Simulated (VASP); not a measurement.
# Hf4H3 (P3m1) in VASP: a series of runs

The runs below take Hf4H3 through single point, with PBE.

All numbers are computed with VASP 6.6.1; they aren't measurements. Logs are shortened: lines on timing, memory, paths and dates and some standing lists are left out, and cuts for length are marked.

## (1) The cell of the first run

The structure is trigonal, space group P3m1 (No. 156). Conventional cell: a = 3.234 Å, b = 3.234 Å, c = 10.963 Å, α = 90.00°, β = 90.00°, γ = 120.00°. Hf (site symmetry 3m) has 3 H at 2.05 Å within 2.7 Å. Hf (site symmetry 3m) has 4 H at 2.00 to 2.03 Å within 2.6 Å. Hf (site symmetry 3m) has 4 H at 2.00 to 2.02 Å within 2.7 Å. Within 2.7 Å of Hf (site symmetry 3m) lie 1 H at 2.04 Å. Within 2.6 Å of H (site symmetry 3m) lie 4 Hf at 2.00 to 2.05 Å. Within 2.7 Å of H (site symmetry 3m) lie 4 Hf at 2.00 to 2.03 Å. H (site symmetry 3m) has 4 Hf at 2.02 to 2.04 Å within 2.7 Å.

## (2) Single point, PBE

Input file INCAR:

```
SYSTEM = Hf4H3
PREC     = Accurate       ! precision mode
ENCUT    = 500            ! plane-wave cutoff, eV
EDIFF    = 1E-6           ! SCF threshold, eV
ISMEAR   = 0              ! smearing method
SIGMA    = 0.2            ! smearing width, eV
LREAL    = .False.        ! projectors in reciprocal space
LASPH    = .True.         ! aspherical terms in the spheres
NELM     = 120            ! most SCF steps
ALGO     = Normal         ! electronic algorithm
ISIF     = 2              ! what is computed and relaxed
LWAVE    = .False.        ! write WAVECAR
LCHARG   = .False.        ! write CHGCAR
GGA      = PE             ! functional
NBANDS   = 30             ! bands
GGA_COMPAT= .False.
```

Input file KPOINTS:

```
Automatic mesh
0
Gamma
  6 6 2
  0 0 0
```

Input file POSCAR:

```
Hf4H3
1.0
    3.2341519477      0.0000000000      0.0000000000
   -1.6170759739      2.8008577464      0.0000000000
    0.0000000000      0.0000000000     10.9632261867
Hf H
4 3
Direct
    0.3333333333      0.6666666667      0.7634920115
    0.0000000000      0.0000000000      0.5051844659
    0.3333333333      0.6666666667      0.2501038091
    0.0000000000      0.0000000000     -0.0061263285
    0.0000000000      0.0000000000      0.6872356026
    0.3333333333      0.6666666667      0.4326275431
    0.0000000000      0.0000000000      0.1799828964
```

Potentials or basis: VASP PAW PBE potentials, release 64 (Hf_pv, H).

Command:

```console
cat potpaw_PBE.64/Hf_pv/POTCAR potpaw_PBE.64/H/POTCAR > POTCAR
mpirun -np 1 vasp_std > vasp.out
```

OUTCAR:

```text
SYSTEM = Hf4H3
   PREC = Accurate
   ENCUT = 500
   EDIFF = 1E-6
   ISMEAR = 0
   LREAL = .False.
   LASPH = .True.
   NELM = 120
   ISIF = 2
   GGA = PE

 ion  position               nearest neighbor table
   1  0.333  0.667  0.763-   5 2.05   5 2.05   5 2.05   4 3.14   4 3.14   4 3.14   2 3.39   2 3.39
                             2 3.39
   2  0.000  0.000  0.505-   5 2.00   6 2.03   6 2.03   6 2.03   3 3.36   3 3.36   3 3.36   1 3.39
                             1 3.39   1 3.39
   3  0.333  0.667  0.250-   6 2.00   7 2.02   7 2.02   7 2.02   2 3.36   2 3.36   2 3.36   4 3.37
                             4 3.37   4 3.37
   4  0.000  0.000  0.994-   7 2.04   1 3.14   1 3.14   1 3.14   3 3.37   3 3.37   3 3.37
   5  0.000  0.000  0.687-   2 2.00   1 2.05   1 2.05   1 2.05
   6  0.333  0.667  0.433-   3 2.00   2 2.03   2 2.03   2 2.03
   7  0.000  0.000  0.180-   3 2.02   3 2.02   3 2.02   4 2.04

  LATTYP: Found a hexagonal cell.
 ALAT       =     3.2341519477
 C/A-ratio  =     3.3898302751

  Lattice vectors:

 A1 = (   3.2341519477,   0.0000000000,   0.0000000000)
 A2 = (  -1.6170759739,   2.8008577464,   0.0000000000)
 A3 = (   0.0000000000,   0.0000000000,  10.9632261867)

Analysis of symmetry for initial positions (statically):
=====================================================================
 Subroutine PRICEL returns:
 Original cell was already a primitive cell.

 Routine SETGRP: Setting up the symmetry group for a
 hexagonal supercell.

 Subroutine GETGRP returns: Found  6 space group operations
 (whereof  6 operations were pure point group operations)
 out of a pool of 24 trial point group operations.

The static configuration has the point symmetry C_3v.

Analysis of symmetry for dynamics (positions and initial velocities):
=====================================================================
 Subroutine PRICEL returns:
 Original cell was already a primitive cell.

 Routine SETGRP: Setting up the symmetry group for a
 hexagonal supercell.

 Subroutine GETGRP returns: Found  6 space group operations
 (whereof  6 operations were pure point group operations)
 out of a pool of 24 trial point group operations.

The dynamic configuration has the point symmetry C_3v.

 Subroutine INISYM returns: Found  6 space group operations
 (whereof  6 operations are pure point group operations),
 and found     1 'primitive' translations

----------------------------------------------------------------------------------------

                                     Primitive cell

  volume of cell :      99.3093

  direct lattice vectors                    reciprocal lattice vectors
     3.234151948  0.000000000  0.000000000     0.309200067  0.178516742  0.000000000
    -1.617075974  2.800857746  0.000000000     0.000000000  0.357033484  0.000000000
     0.000000000  0.000000000 10.963226187     0.000000000  0.000000000  0.091214026

  length of vectors
     3.234151948  3.234151948 10.963226187     0.357033484  0.357033484  0.091214026

  position of ions in fractional coordinates (direct lattice)
     0.333333333  0.666666667  0.763492011
     0.000000000  0.000000000  0.505184466
     0.333333333  0.666666667  0.250103809
     0.000000000  0.000000000  0.993873671
     0.000000000  0.000000000  0.687235603
     0.333333333  0.666666667  0.432627543
     0.000000000  0.000000000  0.179982896

  ion indices of the primitive-cell ions
   primitive index   ion index
                 1           1
                 2           2
                 3           3
                 4           4
                 5           5
                 6           6
                 7           7

----------------------------------------------------------------------------------------

 KPOINTS: Automatic mesh

Automatic generation of k-mesh.
 Grid dimensions read from file:
 generate k-points for:    6    6    2

 Generating k-lattice:

  Cartesian coordinates                     Fractional coordinates (reciprocal lattice)
     0.051533345  0.029752790  0.000000000     0.166666667  0.000000000  0.000000000
     0.000000000  0.059505581  0.000000000     0.000000000  0.166666667  0.000000000
     0.000000000  0.000000000  0.045607013     0.000000000  0.000000000  0.500000000

  Length of vectors
     0.059505581  0.059505581  0.045607013

  Shift w.r.t. Gamma in fractional coordinates (k-lattice)
     0.000000000  0.000000000  0.000000000

 Subroutine IBZKPT returns following result:
 ===========================================

 Found     14 irreducible k-points:

 Following reciprocal coordinates:
            Coordinates               Weight
  0.000000  0.000000  0.000000      1.000000
  0.166667  0.000000  0.000000      6.000000
  0.333333  0.000000  0.000000      6.000000
  0.500000  0.000000  0.000000      3.000000
  0.166667  0.166667  0.000000      6.000000
  0.333333  0.166667  0.000000     12.000000
  0.333333  0.333333  0.000000      2.000000
  0.000000  0.000000  0.500000      1.000000
  0.166667  0.000000  0.500000      6.000000
  0.333333  0.000000  0.500000      6.000000
  0.500000  0.000000  0.500000      3.000000
  0.166667  0.166667  0.500000      6.000000
  0.333333  0.166667  0.500000     12.000000
  0.333333  0.333333  0.500000      2.000000
   k-points           NKPTS =     14   k-points in BZ     NKDIM =     14   number of bands    NBANDS=     30
   number of dos      NEDOS =    301   number of ions     NIONS =      7
   total plane-waves  NPLWV =  46080
   dimension x,y,z NGX =    24 NGY =   24 NGZ =   80
   dimension x,y,z NGXF=    48 NGYF=   48 NGZF=  160
   ions per type =               4   3
   NGX,Y,Z   is equivalent  to a cutoff of  12.34, 12.34, 12.13 a.u.
   NGXF,Y,Z  is equivalent  to a cutoff of  24.67, 24.67, 24.26 a.u.
 SYSTEM =  Hf4H3
   PREC   = accura    normal or accurate (medium, high low for compatibility)
   ISTART =      0    job   : 0-new  1-cont  2-samecut
   ICHARG =      2    charge: 1-file 2-atom 10-const
   ISPIN  =      1    spin polarized calculation?
   LNONCOLLINEAR =      F non collinear calculations
   LSORBIT =      F    spin-orbit coupling
   LASPH  =      T    aspherical Exc in radial PAW
   ENCUT  =  500.0 eV  36.75 Ry    6.06 a.u.   5.90  5.90 19.99*2*pi/ulx,y,z
   NELM   =    120;   NELMIN=  2; NELMDL= -5     # of ELM steps
   EDIFF  = 0.1E-05   stopping-criterion for ELM
   LREAL  =      F    real-space projection
   EDIFFG = 0.1E-04   stopping-criterion for IOM
   NSW    =      0    number of steps for IOM
   IBRION =     -1    ionic relax: 0-MD 1-quasi-New 2-CG
   NFREE  =      0    steps in history (QN), initial steepest desc. (CG)
   ISIF   =      2    stress and relaxation
   ISYM   =      2    0-nonsym 1-usesym 2-fastsym
   POTIM  = 0.5000    time-step for ionic-motion
   TEBEG  =    0.0;   TEEND  =   0.0 temperature during run
   PSTRESS=    0.0 pullay stress
   NELECT =      43.0000    total number of electrons
   NUPDOWN=      -1.0000    fix difference up-down
   EMIN   =  10.00;   EMAX   =-10.00  energy-range for DOS
   EFERMI =   0.00;   METHOD = LEGACY
   ISMEAR =     0;   SIGMA  =   0.20  broadening in eV -4-tet -1-fermi 0-gaus
   EFERMI_NEDOS =   21; number of points for ismear=-14 and -15
   IALGO  =     38    algorithm
   IMIX   =      4    mixing-type and parameters
     AMIX     =   0.40;   BMIX     =  1.00
     AMIX_MAG =   1.60;   BMIX_MAG =  1.00
  volume/ion in A,a.u.               =      14.19        95.74
  Fermi-wavevector in a.u.,A,eV,Ry     =   1.238514  2.340453 20.870218  1.533918
  Thomas-Fermi vector in A             =   2.373036
   LORBIT       =      0    0 simple, 1 ext, 2 COOP (PROOUT), +10 PAW based schemes
   GGA     = PE    functional components
   LHFCALC =     F    Hartree Fock is set to
   AEXX    =    0.0000 exact exchange contribution
   IVDW    =     0    specifies the selected vdW correction
   LEPSILON=     F    determine dielectric tensor
   LRPA    =     F    only Hartree local field effects (RPA)
 non-spin polarized calculation
 Gauss-broadening in eV      SIGMA  =   0.20
  energy-cutoff  :      500.00
  volume of cell :       99.31
 maximum number of plane-waves:      2550
 NGX is ok and might be reduce to    24

 number of electron      43.0000005 magnetization

 Free energy of the ion-electron system (eV)
  ---------------------------------------------------
  ext. energy  EPLUGINS =         0.00000000
  ---------------------------------------------------
  free energy    TOTEN  =       -51.24166438 eV

  energy without entropy =      -51.09801774  energy(sigma->0) =      -51.16984106

 E-fermi :   4.5604     XC(G=0): -11.1471

 val. band max:        4.5482142197   @ k =   0.3333   0.0000   0.5000
 cond. band min:       4.5614652081   @ k =   0.1667   0.1667   0.5000
 fundamental gap:      0.0132509884
 Fermi energy:         4.5603776940

 k-point     1 :       0.0000    0.0000    0.0000
  band No.  band energies     occupation
      1     -26.4511      2.00000
      2     -26.2124      2.00000
      3     -26.1457      2.00000
      4     -25.9389      2.00000
      5     -25.9389      2.00000
      6     -25.9101      2.00000
[... 22 lines left out ...]
     29       7.3074      0.00000
     30       7.3074      0.00000

 k-point     2 :       0.1667    0.0000    0.0000
  band No.  band energies     occupation
      1     -26.4005      2.00000
      2     -26.2201      2.00000
      3     -26.1699      2.00000
      4     -26.0670      2.00000
      5     -26.0316      2.00000
      6     -25.9898      2.00000
[... 22 lines left out ...]
     29       6.6968      0.00000
     30       6.9539      0.00000

 k-point     3 :       0.3333    0.0000    0.0000
  band No.  band energies     occupation
      1     -26.3811      2.00000
      2     -26.3653      2.00000
      3     -26.3162      2.00000
      4     -26.2730      2.00000
      5     -26.2298      2.00000
      6     -26.0487      2.00000
[... 352 lines left out ...]
     29       8.4050      0.00000
     30       8.6018      0.00000

 k-point    14 :       0.3333    0.3333    0.5000
  band No.  band energies     occupation
      1     -26.3580      2.00000
      2     -26.3496      2.00000
      3     -26.3253      2.00000
      4     -26.3084      2.00000
      5     -26.2840      2.00000
      6     -26.2606      2.00000
[... 22 lines left out ...]
     29       8.8102      0.00000
     30       8.8229      0.00000

------------------------ aborting loop because EDIFF is reached ----------------------------------------

  FORCE on cell =-STRESS in cart. coord.  units (eV):
  Direction    XX          YY          ZZ          XY          YZ          ZX
  --------------------------------------------------------------------------------------
  -------------------------------------------------------------------------------------
  Total       -0.3717507     -0.3717507     -0.5217208      0.0000000      0.0000000      0.0000000
  in kB       -5.9975306     -5.9975306     -8.4170309      0.0000000      0.0000000      0.0000000
  external PRESSURE =      -6.8040307 kB  Pullay stress =       0.0000000 kB

 VOLUME and BASIS-vectors are now :
 -----------------------------------------------------------------------------
  energy-cutoff  :      500.00
  volume of cell :       99.31
      direct lattice vectors                 reciprocal lattice vectors
     3.234151948  0.000000000  0.000000000     0.309200067  0.178516742  0.000000000
    -1.617075974  2.800857746  0.000000000     0.000000000  0.357033484  0.000000000
     0.000000000  0.000000000 10.963226187     0.000000000  0.000000000  0.091214026

 POSITION                                       TOTAL-FORCE (eV/Angst)
 -----------------------------------------------------------------------------------
     -0.00000      1.86724      8.37034        -0.000000      0.000000      0.061890
      0.00000      0.00000      5.53845         0.000000     -0.000000      0.020381
     -0.00000      1.86724      2.74194        -0.000000     -0.000000      0.014920
      0.00000      0.00000     10.89606         0.000000     -0.000000      0.001244
      0.00000      0.00000      7.53432         0.000000     -0.000000     -0.042004
     -0.00000      1.86724      4.74299         0.000000     -0.000000     -0.023190
      0.00000      0.00000      1.97319         0.000000     -0.000000     -0.033240
 -----------------------------------------------------------------------------------
    total drift:                                0.000000     -0.000000      0.000036

  FREE ENERGIE OF THE ION-ELECTRON SYSTEM (eV)
  ---------------------------------------------------
  free  energy   TOTEN  =       -51.2416643809 eV

  energy  without entropy=      -51.0980177422  energy(sigma->0) =      -51.16984106
```

Wall time 1.8 min (1 thread of Intel Xeon (Emerald Rapids), shared host); peak memory 0.21 GiB.

Results:

```yaml
Free_energy: -51.2417 eV
Pressure: -0.7 GPa
Largest_force: 0.062 eV/Å
Band_gap_on_the_k_mesh: zero (an odd number of electrons rules out a gap without spin polarisation)
```

Forces in eV/Å, atoms in the order of the input:
```
Hf   0.000  0.000  0.062
Hf   0.000  0.000  0.020
Hf   0.000  0.000  0.015
Hf   0.000  0.000  0.001
H    0.000  0.000 -0.042
H    0.000  0.000 -0.023
H    0.000  0.000 -0.033
```

Stress tensor (GPa, compression positive):
```
-0.60  0.00  0.00
 0.00 -0.60  0.00
 0.00  0.00 -0.84
```

Caveat: the k points lie up to 0.37 Å⁻¹ apart, too coarse for converged energies and pressures of a metal; spin-orbit coupling is left out, which moves the levels of the heavy elements; an odd number of electrons without spin polarisation forces a metal; a magnetic or distorted state may lie lower.

## (3) Single point, PBE

This run uses another cell than the first one, of 13.96 Å³/atom.

INCAR, as its differences from that of step 2:

```diff
@@ -5,3 +5,3 @@
 ISMEAR   = 0              ! smearing method
-SIGMA    = 0.2            ! smearing width, eV
+SIGMA    = 0.1            ! smearing width, eV
 LREAL    = .False.        ! projectors in reciprocal space
@@ -12,4 +12,6 @@
 LWAVE    = .False.        ! write WAVECAR
-LCHARG   = .False.        ! write CHGCAR
+LCHARG   = .True.         ! write CHGCAR
 GGA      = PE             ! functional
+LELF     = .True.         ! ELF
+LVHAR    = .True.       
 NBANDS   = 30             ! bands
```

KPOINTS is that of step 2.

Input file POSCAR:

```
Hf4H3
1.0
    3.2272110242      0.0000000000      0.0000000000
   -1.6136055121      2.7948467304      0.0000000000
    0.0000000000      0.0000000000     10.8346223938
Hf H
4 3
Direct
    0.0000000000      0.0000000000      0.9822121227
    0.3333333333      0.6666666667      0.2543897367
    0.6666666667      0.3333333333      0.5125533838
    0.3333333333      0.6666666667      0.7456327594
    0.3333333333      0.6666666667      0.0646362236
    0.0000000000      0.0000000000      0.1808503785
    0.6666666667      0.3333333333      0.3222253953
```

Potentials or basis: VASP PAW PBE potentials, release 64 (Hf_pv, H).

Command:

```console
cat potpaw_PBE.64/Hf_pv/POTCAR potpaw_PBE.64/H/POTCAR > POTCAR
mpirun -np 1 vasp_std > vasp.out
```

It took 56 s on 1 thread of Intel Xeon (Emerald Rapids), shared host; peak memory 0.21 GiB.

Results (log left out):

| Property | Result |
| --- | --- |
| Free energy | -51.7637 eV |
| Pressure | -0.8 GPa |
| Largest force | 0.041 eV/Å |
| Band gap on the k mesh | zero (an odd number of electrons rules out a gap without spin polarisation) |

Forces on the atoms (eV/Å):
```
Hf   0.000  0.000 -0.017
Hf   0.000  0.000 -0.041
Hf   0.000  0.000  0.035
Hf   0.000  0.000  0.030
H    0.000  0.000  0.014
H    0.000  0.000  0.013
H    0.000  0.000 -0.035
```

Stress tensor (GPa, compression positive):
```
-0.90  0.00  0.00
 0.00 -0.90  0.00
 0.00  0.00 -0.56
```

Levels at points of the mesh, in eV from the Fermi level:
```csv
k point,band 18,band 19,band 20,band 21,band 22,band 23,band 24,band 25
"(0.00, 0.00, 0.00)",-1.50,0.10,0.33,0.33,0.92,0.92,1.03,1.42
"(0.50, 0.00, 0.00)",-2.32,-1.76,-1.57,-0.86,0.11,0.82,1.04,1.21
"(0.00, 0.00, 0.50)",-1.41,0.04,0.35,0.35,0.72,0.97,0.97,1.35
"(0.50, 0.00, 0.50)",-2.62,-1.82,-1.27,-0.61,0.06,0.92,1.16,1.16
```

Caveat: the k points lie up to 0.37 Å⁻¹ apart, too coarse for converged energies and pressures of a metal; spin-orbit coupling is left out, which moves the levels of the heavy elements; an odd number of electrons without spin polarisation forces a metal; a magnetic or distorted state may lie lower.

The gap in the log of VASP goes by the Fermi energy; the results here count the filled bands.